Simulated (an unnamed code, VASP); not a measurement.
# One calculation of Hf3F, two programs

File INCAR:

```
SYSTEM = Hf3F
ALGO = Normal
AMIX = 0.1
AMIX_MAG = 0.4
BMIX = 1E-4
BMIX_MAG = 1E-4
DIPOL = 0.5 0.5 0.359
EDIFF = 1E-6
ENCUT = 640
GGA = CA
GGA_COMPAT = .FALSE.
IDIPOL = 3
ISIF = 2
ISMEAR = 0
KPAR = 4
LASPH = .TRUE.
LCHARG = .FALSE.
LDIPOL = .TRUE.
LREAL = .FALSE.
LWAVE = .FALSE.
NBANDS = 26
NELM = 300
NELMDL = -8
PREC = Accurate
SIGMA = 0.1
```

KPOINTS

```
k-points
0
G
  9 9 1
  0 0 0
```

Contents of POSCAR:

```
Hf3F
1.0
    3.0829071749      0.0000000000      0.0000000000
    0.0000000000      3.0829071749      0.0000000000
    0.0000000000      0.0000000000     21.0927836031
Hf F
3 1
Direct
    0.5000000000      0.5000000000      0.1896383178
    0.0000000000      0.0000000000      0.2867330108
    0.5000000000      0.5000000000      0.3836754672
    0.7500000000      0.7500000000      0.5766324555
```

Input for the unnamed code:

```yaml
crystal:
  lattice:
    - [3.0829071749, 0.0, 0.0]
    - [0.0, 3.0829071749, 0.0]
    - [0.0, 0.0, 21.0927836031]
  atoms:
    - { symbol: Hf, position: [0.5, 0.5, 0.1896383178] }
    - { symbol: Hf, position: [0.0, 0.0, 0.2867330108] }
    - { symbol: Hf, position: [0.5, 0.5, 0.3836754672] }
    - { symbol: F, position: [0.75, 0.75, 0.5766324555] }
basis:
  ecutwfc: 420
kpoints:
  mp_grid: { grid: [9, 9, 1] }
hamiltonian:
  xc: lda
scf:
  occupations: { method: gaussian, width: 0.1 }
output:
  forces: true
  eigenvalues: true
efield:
  axis: 3
  dipole_correction: true
  ramp_width: 0.04
```

Alike in both runs: task single point; functional LDA; k mesh 9 × 9 × 1; occupations gaussian, width 0.1 eV; no spin polarisation.

|  | VASP | unnamed code |
| --- | --- | --- |
| version | VASP 6.6.1 | unnamed code |
| potentials or method | VASP PAW LDA potentials, release 64 (Hf_pv, F) | scalar-relativistic, plane waves, PAW |
| plane-wave cutoff (eV) | 640 | 420 |
| valence electrons in the cell | 37 | 85 |

VASP gave:

- gap on the k mesh at the Fermi level (eV): none
- rms of the force components (eV/Å): 0.253

**Question.** Estimate the unnamed code's values.

**Answer.** gap on the k mesh at the Fermi level (eV): none; rms of the force components (eV/Å): 0.256.

LDA's correlation is that of Perdew and Zunger in VASP and of Perdew and Wang (1992) in the unnamed code. Atom by atom the forces differ by 0.003 eV/Å (rms over components). A gap of «none» marks a metal or a gap that the smearing closes. VASP's potentials hold 37 valence electrons a cell and the unnamed code's 85, so a difference there can come from the potentials and not from the codes. The unnamed code's warnings: vacuum density over bound.

Neither program's run includes spin-orbit coupling.

Cost of the runs:

- unnamed code: 46 s of wall time on 1 thread of an AMD EPYC 7R43 (Zen 3), started by `dft run input.yaml --threads 1 --pin off --max-ram 3072MiB --backend cpu --events-out ev --progress --plain --runs-dir out`.

Each time is that of a single run on a host shared with other jobs, which can slow it. A time includes anything else that the run computed. The unnamed code was a development build. These times show the scale of the cost.
